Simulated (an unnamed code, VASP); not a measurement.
**SrO in VASP and in the unnamed code**

```xyz
4
Lattice="0.0000 -2.5112 -2.5112 -2.5112 0.0000 -2.5112 2.5112 2.5112 -5.0223" Properties=species:S:1:pos:R:3 pbc="T T T"
Sr    0.0000    0.0000    0.0082
Sr    0.0000    0.0000   -5.0141
O     0.0000    0.0000   -7.5784
O     0.0000    0.0000   -2.5561
```

Change from the starting cell: mode 8 frozen in at -0.045 Å, equal normal strain along x, y and z -0.0083.

Alike in both runs: task single point; functional LDA; k mesh 9 × 9 × 8; occupations gaussian, width 0.05 eV; no spin polarisation.

|  | VASP | unnamed code |
| --- | --- | --- |
| version | VASP 6.6.1 | unnamed code |
| potentials or method | VASP PAW LDA potentials, release 64 (Sr_sv, O) | scalar-relativistic, plane waves, PAW |
| plane-wave cutoff (eV) | 520 | 520 |
| valence electrons in the cell | 32 | 32 |

```csv
,VASP,unnamed code,unnamed code less VASP
gap on the k mesh at the Fermi level (eV),3.11,3.18,+0.066
least direct gap on the mesh (eV),3.15,3.20,+0.055
pressure (GPa),3.8,2.8,-0.96
"traceless stress, the component that is largest in VASP (GPa)",0.30,0.28,-0.017
rms of the force components (eV/Å),0.090,0.084,-0.0062
```

LDA's correlation is that of Perdew and Zunger in VASP and of Perdew and Wang (1992) in the unnamed code. Atom by atom the forces differ by 0.006 eV/Å (rms over components).

Time and hardware:

|  | VASP | unnamed code |
| --- | --- | --- |
| wall time | not given | 49 s |
| run on | 1 core | 1 thread |
| processor | Intel Xeon 6975P-C (Granite Rapids) | Arm Neoverse N1 |
| launch command | `mpirun -np 1 vasp_std > vasp.out` | `dft run input.yaml --threads 1 --pin off --max-ram 2048MiB --backend cpu --events-out ev --progress --plain --runs-dir out` |

Each time is that of a single run on a shared host, so it is rough. A run may also have computed things that aren't shown. The unnamed code was a development build. These times show the scale of the cost.
